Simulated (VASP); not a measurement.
Write the native input for VASP 6.6.1 that does the following.

```yaml
Task: single point
Functional: PBE
Potentials_or_basis: VASP PAW PBE potentials, release 64 (P, N)
Cutoff: 520 eV
k_mesh: 4 × 6 × 6
Occupations: gaussian, width 0.1 eV
Spin: collinear spin, ferromagnetic start
Starting_moments: "[0.0, 0.0, 0.0, 0.0, 1.0, 1.0, 1.0, 1.0] μB"
Dipole_correction: no
Further_INCAR_settings: ALGO = Normal; EDIFF = 1e-07; NBANDS = 34
```

The structure of PN lies in POSCAR:

```
PN
1.0
    6.2488914060      0.0000000000      0.0000000000
    0.0000000000      3.0448822647      0.0000000000
    0.0000000000      0.0000000000      3.7388952086
P N
4 4
Direct
    0.0737217862      0.7500000000      0.8119498405
    0.4262782138      0.2500000000      0.3119498405
    0.5737217862      0.7500000000      0.6880501595
    0.9262782138      0.2500000000      0.1880501595
    0.1577016150      0.2500000000      0.5136045045
    0.3422983850      0.7500000000      0.0136045045
    0.6577016150      0.2500000000      0.9863954955
    0.8422983850      0.7500000000      0.4863954955
```

The cell was generated, and may not be a known phase.

The input as run:

INCAR

```
PREC = Accurate
ENCUT = 520
EDIFF = 1E-7
ISMEAR = 0
SIGMA = 0.1
LREAL = F
LASPH = T
NELM = 150
ALGO = Normal
ISIF = 2
LWAVE = F
LCHARG = T
ISPIN = 2
MAGMOM = 0 0 0 0 1 1 1 1
LORBIT = 11
GGA = PE
LELF = T
LVHAR = T
NBANDS = 34
```

KPOINTS

```
Automatic mesh
0
Gamma
  4 6 6
```

Potentials or basis: VASP PAW PBE potentials, release 64 (P, N).

The run is started by

```sh
$ cat potpaw_PBE.64/P/POTCAR potpaw_PBE.64/N/POTCAR > POTCAR
$ mpirun -np 1 vasp_std > vasp.out
```

It gave:

- Pressure: -0.6 GPa
- Largest force: 0.012 eV/Å
- Band gap on the k mesh: zero (filled and empty bands overlap)
- Net moment: 0.00 μB per cell
- Valence electrons inside the program's atomic spheres: P 2.31; N 3.77

Wall time 100 s on 1 thread of Intel(R) Xeon(R) 6975P-C (Granite Rapids), on a shared host, peak memory 0.29 GiB.
